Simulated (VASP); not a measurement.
Wanted: the native input for a VASP 6.6.1 run.

```yaml
Task: single point
Functional: PBEsol
Potentials_or_basis: VASP PAW PBE potentials, release 64 (Si, W_sv)
Cutoff: 520 eV
k_mesh: 12 × 12 × 6
Occupations: gaussian, width 0.1 eV
Spin: no spin polarisation
Dipole_correction: no
Further_INCAR_settings: ALGO = Fast; EDIFF = 1e-06; NBANDS = 31
```

The structure of Si2W lies in POSCAR:

```
Si2W
1.0
    3.0583870818      0.0000000000      0.0000000000
    0.0000000000      3.0583870818      0.0000000000
    0.0000000000      0.0000000000      7.9782784356
Si W
4 2
Direct
    0.0000000000      0.0000000000      0.3332866281
    0.5000000000      0.5000000000      0.1667133719
    0.5000000000      0.5000000000      0.8332866281
    0.0000000000      0.0000000000      0.6667133719
    0.0000000000      0.0000000000      0.0000000000
    0.5000000000      0.5000000000      0.5000000000
```

This cell differs from its parent crystal: biaxial strain in the a-b plane: -4.5 %, then relaxed in part.

One way to write it, as run:

INCAR

```
SYSTEM = Si2W
PREC = Accurate
ENCUT = 520
EDIFF = 1E-6
ISMEAR = 0
SIGMA = 0.1
LREAL = .FALSE.
LASPH = .TRUE.
NELM = 100
ALGO = Fast
ISIF = 2
LWAVE = .FALSE.
LCHARG = .FALSE.
GGA = PS
NBANDS = 31
```

KPOINTS

```
regular mesh
0
G
  12 12 6
  0 0 0
```

Potentials or basis: VASP PAW PBE potentials, release 64 (Si, W_sv).

Command:

```bash
$ cat potpaw_PBE.64/Si/POTCAR potpaw_PBE.64/W_sv/POTCAR > POTCAR
$ mpirun -np 1 vasp_std > vasp.out
```

It gave:

The pressure is 19.2 GPa, the largest force is 0.011 eV/Å and the band gap on the k mesh is zero (bands 22 and 23 overlap by 1.53 eV).

Caveat: the cell differs from its parent crystal (biaxial strain in the a-b plane: -4.5 %, then relaxed in part); the stress differs along the axes, from 0 to 29 GPa; the PAW data sets were made with another functional, which shifts forces and pressure a little; spin-orbit coupling is left out, which moves the levels of the heavy elements.

It took 6.5 min on 1 thread of Oxide Virtual Turin-like Processor, with other jobs on the host, peak memory 0.29 GiB.
